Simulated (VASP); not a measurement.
A run of VASP 6.6.1 is set up as follows.

Contents of INCAR:

```
SYSTEM = TlBr
PREC = Accurate
ENCUT = 500
EDIFF = 1E-6
ISMEAR = -1
SIGMA = 0.05
LREAL = .False.
LASPH = .True.
NELM = 120
ALGO = Normal
ISIF = 2
LWAVE = .False.
LCHARG = .True.
GGA = PE
LELF = .True.
LVHAR = .True.
NBANDS = 17
GGA_COMPAT = .False.
```

KPOINTS

```
regular mesh
0
Gamma
  7 7 7
  0 0 0
```

The input POSCAR:

```
TlBr
1.0
    4.0323744272      0.0000000000      0.0000000000
    0.0000000000      4.0323744272      0.0000000000
    0.0000000000      0.0000000000      4.0323744272
Tl Br
1 1
Direct
    0.0000000000      0.0000000000      0.0000000000
    0.5000000000      0.5000000000      0.5000000000
```

Potentials or basis: VASP PAW PBE potentials, release 64 (Tl_d, Br).

Run with:

```bash
$ cat potpaw_PBE.64/Tl_d/POTCAR potpaw_PBE.64/Br/POTCAR > POTCAR
$ mpirun -np 1 vasp_std > vasp.out
```

Question: Estimate the band gap on the k mesh.

Answer: 2.35 eV, direct.

Question: What does it give for the pressure?

Answer: 0.3 GPa.

Caveat: spin-orbit coupling is left out, which moves the levels of the heavy elements. A k mesh can miss the band edges.

The PBE single point behind this (2 atoms in its input) took 78 s (wall time) on one MPI rank of AMD EPYC 7R13 (Zen 3). The host was shared with other jobs.
